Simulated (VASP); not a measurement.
# Hf (P6_3/mmc) in VASP: single point with PBEsol

Aim: the single point of Hf with PBEsol.

All numbers are computed with VASP 6.6.1; they aren't measurements. Logs are shortened: lines on timing, memory, paths and dates and some standing lists are left out, and cuts for length are marked.

### Step 1. The cell of the first run

Symmetry: P6_3/mmc, No. 194, hexagonal system. Conventional cell: a = 2.624 Å, b = 2.624 Å, c = 4.481 Å, α = 90.00°, β = 90.00°, γ = 120.00°. Hf (site symmetry -6m2) has 12 Hf at 2.62 to 2.70 Å within 3.5 Å.

### Step 2. Single point, PBEsol

INCAR reads:

```
PREC     = Accurate       # precision mode
ENCUT    = 500            # plane-wave cutoff, eV
EDIFF    = 1E-6           # SCF threshold, eV
ISMEAR   = -1             # smearing method
SIGMA    = 0.08           # smearing width, eV
LREAL    = F              # projectors in reciprocal space
LASPH    = T              # aspherical terms in the spheres
NELM     = 120            # most SCF steps
ALGO     = Normal         # electronic algorithm
ISIF     = 2              # what is computed and relaxed
LWAVE    = F              # write WAVECAR
LCHARG   = F              # write CHGCAR
GGA      = PS             # functional
NBANDS   = 17             # bands
GGA_COMPAT= F
```

KPOINTS reads:

```
Automatic mesh
0
Gamma
  17 17 9
```

POSCAR reads:

```
Hf
1.0
    2.6235289841      0.0000000000      0.0000000000
   -1.3117644920      2.2720427478      0.0000000000
    0.0000000000      0.0000000000      4.4813032059
Hf
2
Direct
    0.3333333333      0.6666666667      0.2500000000
    0.6666666667      0.3333333333      0.7500000000
```

Potentials or basis: VASP PAW PBE potentials, release 64 (Hf_pv).

Started as:

```sh
cat potpaw_PBE.64/Hf_pv/POTCAR > POTCAR
mpirun -np 1 vasp_std > vasp.out
```

OUTCAR:

```text
PREC = Accurate
   ENCUT = 500
   EDIFF = 1E-6
   ISMEAR = -1
   LREAL = F
   LASPH = T
   NELM = 120
   ISIF = 2
   GGA = PS

 ion  position               nearest neighbor table
   1  0.333  0.667  0.250-   2 2.70   2 2.70   2 2.70   2 2.70   2 2.70   2 2.70   2 3.77   2 3.77
                             2 3.77   2 3.77   2 3.77   2 3.77
   2  0.667  0.333  0.750-   1 2.70   1 2.70   1 2.70   1 2.70   1 2.70   1 2.70   1 3.77   1 3.77
                             1 3.77   1 3.77   1 3.77   1 3.77

  LATTYP: Found a hexagonal cell.
 ALAT       =     2.6235289841
 C/A-ratio  =     1.7081203345

  Lattice vectors:

 A1 = (   2.6235289841,   0.0000000000,   0.0000000000)
 A2 = (  -1.3117644920,   2.2720427478,   0.0000000000)
 A3 = (   0.0000000000,   0.0000000000,   4.4813032059)

Analysis of symmetry for initial positions (statically):
=====================================================================
 Subroutine PRICEL returns:
 Original cell was already a primitive cell.

 Routine SETGRP: Setting up the symmetry group for a
 hexagonal supercell.

 Subroutine GETGRP returns: Found 24 space group operations
 (whereof 12 operations were pure point group operations)
 out of a pool of 24 trial point group operations.

The static configuration has the point symmetry D_3d.
 The point group associated with its full space group is D_6h.

Analysis of symmetry for dynamics (positions and initial velocities):
=====================================================================
 Subroutine PRICEL returns:
 Original cell was already a primitive cell.

 Routine SETGRP: Setting up the symmetry group for a
 hexagonal supercell.

 Subroutine GETGRP returns: Found 24 space group operations
 (whereof 12 operations were pure point group operations)
 out of a pool of 24 trial point group operations.

The dynamic configuration has the point symmetry D_3d.
 The point group associated with its full space group is D_6h.

 Subroutine INISYM returns: Found 24 space group operations
 (whereof 12 operations are pure point group operations),
 and found     1 'primitive' translations

----------------------------------------------------------------------------------------

                                     Primitive cell

  volume of cell :      26.7120

  direct lattice vectors                    reciprocal lattice vectors
     2.623528984  0.000000000  0.000000000     0.381165981  0.220066282  0.000000000
    -1.311764492  2.272042748  0.000000000     0.000000000  0.440132564  0.000000000
     0.000000000  0.000000000  4.481303206     0.000000000  0.000000000  0.223149373

  length of vectors
     2.623528984  2.623528984  4.481303206     0.440132564  0.440132564  0.223149373

  position of ions in fractional coordinates (direct lattice)
     0.333333333  0.666666667  0.250000000
     0.666666667  0.333333333  0.750000000

  ion indices of the primitive-cell ions
   primitive index   ion index
                 1           1
                 2           2

----------------------------------------------------------------------------------------

 KPOINTS: Automatic mesh

Automatic generation of k-mesh.
 Grid dimensions read from file:
 generate k-points for:   17   17    9

 Generating k-lattice:

  Cartesian coordinates                     Fractional coordinates (reciprocal lattice)
     0.022421528  0.012945075  0.000000000     0.058823529  0.000000000  0.000000000
     0.000000000  0.025890151  0.000000000     0.000000000  0.058823529  0.000000000
     0.000000000  0.000000000  0.024794375     0.000000000  0.000000000  0.111111111

  Length of vectors
     0.025890151  0.025890151  0.024794375

  Shift w.r.t. Gamma in fractional coordinates (k-lattice)
     0.000000000  0.000000000  0.000000000

 Subroutine IBZKPT returns following result:
 ===========================================

 Found    165 irreducible k-points:

 Following reciprocal coordinates:
            Coordinates               Weight
  0.000000  0.000000  0.000000      1.000000
  0.058824  0.000000  0.000000      6.000000
  0.117647  0.000000  0.000000      6.000000
  0.176471  0.000000  0.000000      6.000000
  0.235294  0.000000  0.000000      6.000000
  0.294118  0.000000  0.000000      6.000000
[... 16 lines left out ...]
  0.411765  0.117647  0.000000     12.000000
  0.176471  0.176471  0.000000      6.000000
 [... further k-points ...]
   k-points           NKPTS =    165   k-points in BZ     NKDIM =    165   number of bands    NBANDS=     17
   number of dos      NEDOS =    301   number of ions     NIONS =      2
   total plane-waves  NPLWV =  14400
   dimension x,y,z NGX =    20 NGY =   20 NGZ =   36
   dimension x,y,z NGXF=    40 NGYF=   40 NGZF=   72
   ions per type =               2
   NGX,Y,Z   is equivalent  to a cutoff of  12.67, 12.67, 13.36 a.u.
   NGXF,Y,Z  is equivalent  to a cutoff of  25.35, 25.35, 26.71 a.u.
 SYSTEM =  unknown system
   PREC   = accura    normal or accurate (medium, high low for compatibility)
   ISTART =      0    job   : 0-new  1-cont  2-samecut
   ICHARG =      2    charge: 1-file 2-atom 10-const
   ISPIN  =      1    spin polarized calculation?
   LNONCOLLINEAR =      F non collinear calculations
   LSORBIT =      F    spin-orbit coupling
   LASPH  =      T    aspherical Exc in radial PAW
   ENCUT  =  500.0 eV  36.75 Ry    6.06 a.u.   4.78  4.78  8.17*2*pi/ulx,y,z
   NELM   =    120;   NELMIN=  2; NELMDL= -5     # of ELM steps
   EDIFF  = 0.1E-05   stopping-criterion for ELM
   LREAL  =      F    real-space projection
   EDIFFG = 0.1E-04   stopping-criterion for IOM
   NSW    =      0    number of steps for IOM
   IBRION =     -1    ionic relax: 0-MD 1-quasi-New 2-CG
   NFREE  =      0    steps in history (QN), initial steepest desc. (CG)
   ISIF   =      2    stress and relaxation
   ISYM   =      2    0-nonsym 1-usesym 2-fastsym
   POTIM  = 0.5000    time-step for ionic-motion
   TEBEG  =    0.0;   TEEND  =   0.0 temperature during run
   PSTRESS=    0.0 pullay stress
   NELECT =      20.0000    total number of electrons
   NUPDOWN=      -1.0000    fix difference up-down
   EMIN   =  10.00;   EMAX   =-10.00  energy-range for DOS
   EFERMI =   0.00;   METHOD = LEGACY
   ISMEAR =    -1;   SIGMA  =   0.08  broadening in eV -4-tet -1-fermi 0-gaus
   EFERMI_NEDOS =   21; number of points for ismear=-14 and -15
   IALGO  =     38    algorithm
   IMIX   =      4    mixing-type and parameters
     AMIX     =   0.40;   BMIX     =  1.00
     AMIX_MAG =   1.60;   BMIX_MAG =  1.00
  volume/ion in A,a.u.               =      13.36        90.13
  Fermi-wavevector in a.u.,A,eV,Ry     =   1.486561  2.809192 30.067001  2.209862
  Thomas-Fermi vector in A             =   2.599831
   LORBIT       =      0    0 simple, 1 ext, 2 COOP (PROOUT), +10 PAW based schemes
   GGA     = PS    functional components
   LHFCALC =     F    Hartree Fock is set to
   AEXX    =    0.0000 exact exchange contribution
   IVDW    =     0    specifies the selected vdW correction
   LEPSILON=     F    determine dielectric tensor
   LRPA    =     F    only Hartree local field effects (RPA)
 non-spin polarized calculation
  energy-cutoff  :      500.00
  volume of cell :       26.71
 maximum number of plane-waves:       701
 NGX is ok and might be reduce to    20

 number of electron      20.0000000 magnetization

 Free energy of the ion-electron system (eV)
  ---------------------------------------------------
  ext. energy  EPLUGINS =         0.00000000
  ---------------------------------------------------
  free energy    TOTEN  =       -16.72184679 eV

  energy without entropy =      -16.69763357  energy(sigma->0) =      -16.70974018

 E-fermi :   8.8794     XC(G=0): -13.9889

 val. band max:        8.8664197253   @ k =   0.0588   0.0000   0.2222
 cond. band min:       8.8825860161   @ k =   0.2941   0.1765   0.0000
 fundamental gap:      0.0161662908
 Fermi energy:         8.8794393812

 k-point     1 :       0.0000    0.0000    0.0000
  band No.  band energies     occupation
      1     -22.9669      2.00000
      2     -19.5306      2.00000
      3     -19.5306      2.00000
      4     -19.4147      2.00000
      5     -19.1552      2.00000
      6     -19.1552      2.00000
[... 9 lines left out ...]
     16      13.6896      0.00000
     17      17.7481      0.00000

 k-point     2 :       0.0588    0.0000    0.0000
  band No.  band energies     occupation
      1     -22.9269      2.00000
      2     -19.6630      2.00000
      3     -19.5674      2.00000
      4     -19.4241      2.00000
      5     -19.2924      2.00000
      6     -19.1727      2.00000
[... 9 lines left out ...]
     16      13.4599      0.00000
     17      17.9377      0.00000

 k-point     3 :       0.1176    0.0000    0.0000
  band No.  band energies     occupation
      1     -22.8091      2.00000
      2     -20.0344      2.00000
      3     -19.6690      2.00000
      4     -19.6682      2.00000
      5     -19.4534      2.00000
      6     -19.2247      2.00000
[... 9 lines left out ...]
     16      12.9056      0.00000
     17      18.3640      0.00000

 k-point     4 :       0.1765    0.0000    0.0000
  band No.  band energies     occupation
      1     -22.6204      2.00000
      2     -20.5759      2.00000
      3     -20.1968      2.00000
      4     -19.8151      2.00000
      5     -19.5069      2.00000
      6     -19.3074      2.00000
[... 9 lines left out ...]
     16      13.1609      0.00000
     17      18.8079      0.00000

 k-point     5 :       0.2353    0.0000    0.0000
  band No.  band energies     occupation
      1     -22.3727      2.00000
      2     -21.1960      2.00000
      3     -20.7825      2.00000
      4     -19.9815      2.00000
      5     -19.5897      2.00000
      6     -19.4105      2.00000
[... 9 lines left out ...]
     16      14.4367      0.00000
     17      19.1486      0.00000

 k-point     6 :       0.2941    0.0000    0.0000
  band No.  band energies     occupation
      1     -22.0834      2.00000
      2     -21.8029      2.00000
      3     -21.3439      2.00000
      4     -20.1452      2.00000
      5     -19.7060      2.00000
      6     -19.5189      2.00000
[... 9 lines left out ...]
     16      15.9684      0.00000
     17      19.3587      0.00000

 k-point     7 :       0.3529    0.0000    0.0000
  band No.  band energies     occupation
      1     -22.3208      2.00000
      2     -21.8180      2.00000
      3     -21.7779      2.00000
      4     -20.2863      2.00000
      5     -19.8540      2.00000
      6     -19.6167      2.00000
[... 9 lines left out ...]
     16      17.6485      0.00000
     17      19.4631      0.00000

 k-point     8 :       0.4118    0.0000    0.0000
  band No.  band energies     occupation
      1     -22.6948      2.00000
      2     -22.1589      2.00000
      3     -21.4954      2.00000
      4     -20.3892      2.00000
      5     -20.0165      2.00000
      6     -19.6902      2.00000
[... 9 lines left out ...]
     16      19.2894      0.00000
     17      19.5029      0.00000
[... 203 lines left out ...]
      1     -22.2706      2.00000
      2     -21.2320      2.00000
      3     -21.0672      2.00000
      4     -20.0444      2.00000
      5     -19.6269      2.00000
      6     -19.6175      2.00000
[... 9 lines left out ...]
     16      15.5921      0.00000
     17      18.4884      0.00000

 k-point    20 :       0.2353    0.1176    0.0000
  band No.  band energies     occupation
      1     -21.9889      2.00000
      2     -21.7804      2.00000
      3     -21.4797      2.00000
      4     -20.2847      2.00000
      5     -19.7708      2.00000
      6     -19.7459      2.00000
[... 9 lines left out ...]
     16      17.3810      0.00000
     17      18.5341      0.00000

 k-point    21 :       0.2941    0.1176    0.0000
  band No.  band energies     occupation
      1     -22.2509      2.00000
      2     -21.8320      2.00000
      3     -21.6900      2.00000
      4     -20.4996      2.00000
      5     -19.9032      2.00000
      6     -19.8965      2.00000
[... 9 lines left out ...]
     16      18.5369      0.00000
     17      19.2789      0.00000

 k-point    22 :       0.3529    0.1176    0.0000
  band No.  band energies     occupation
      1     -22.5909      2.00000
      2     -22.0903      2.00000
      3     -21.4104      2.00000
      4     -20.6572      2.00000
      5     -20.0632      2.00000
      6     -20.0010      2.00000
[... 9 lines left out ...]
     16      18.5152      0.00000
     17      21.0706      0.00000

 k-point    23 :       0.4118    0.1176    0.0000
  band No.  band energies     occupation
      1     -22.7686      2.00000
      2     -22.2267      2.00000
      3     -21.2186      2.00000
      4     -20.7399      2.00000
      5     -20.1940      2.00000
      6     -20.0530      2.00000
[... 9 lines left out ...]
     16      18.7988      0.00000
     17      22.3142      0.00000

 k-point    24 :       0.1765    0.1765    0.0000
  band No.  band energies     occupation
      1     -22.0167      2.00000
      2     -21.5731      2.00000
      3     -21.5224      2.00000
      4     -20.2710      2.00000
      5     -19.8598      2.00000
      6     -19.7322      2.00000
[... 9 lines left out ...]
     16      17.3963      0.00000
     17      18.2604      0.00000

 [... further k-points ...]

------------------------ aborting loop because EDIFF is reached ----------------------------------------

  FORCE on cell =-STRESS in cart. coord.  units (eV):
  Direction    XX          YY          ZZ          XY          YZ          ZX
  --------------------------------------------------------------------------------------
  -------------------------------------------------------------------------------------
  Total       19.7994691     19.7994691     19.7049921      0.0000000     -0.0000000      0.0000000
  in kB     1187.5651195   1187.5651195   1181.8984242      0.0000000     -0.0000000      0.0000000
  external PRESSURE =    1185.6762211 kB  Pullay stress =       0.0000000 kB

 VOLUME and BASIS-vectors are now :
 -----------------------------------------------------------------------------
  energy-cutoff  :      500.00
  volume of cell :       26.71
      direct lattice vectors                 reciprocal lattice vectors
     2.623528984  0.000000000  0.000000000     0.381165981  0.220066282  0.000000000
    -1.311764492  2.272042748  0.000000000     0.000000000  0.440132564  0.000000000
     0.000000000  0.000000000  4.481303206     0.000000000  0.000000000  0.223149373

 POSITION                                       TOTAL-FORCE (eV/Angst)
 -----------------------------------------------------------------------------------
     -0.00000      1.51470      1.12033         0.000000      0.000000      0.000000
      1.31176      0.75735      3.36098        -0.000000     -0.000000      0.000000
 -----------------------------------------------------------------------------------
    total drift:                               -0.000000      0.000000     -0.000000

  FREE ENERGIE OF THE ION-ELECTRON SYSTEM (eV)
  ---------------------------------------------------
  free  energy   TOTEN  =       -16.7218467934 eV

  energy  without entropy=      -16.6976335736  energy(sigma->0) =      -16.70974018
```

It took 75 s on 1 thread of Intel Xeon 8481C, shared host; peak memory 0.19 GiB.

Results:

```yaml
Free_energy: -16.7218 eV
Pressure: 118.6 GPa
Band_gap_on_the_k_mesh: zero (bands 10 and 11 overlap by 2.16 eV)
```

Stress tensor (GPa, compression positive):
```
118.76   0.00   0.00
  0.00 118.76   0.00
  0.00   0.00 118.19
```

Caveat: the cell stands under pressure; the PAW data sets were made with another functional, which shifts forces and pressure a little; spin-orbit coupling is left out, which moves the levels of the heavy elements.
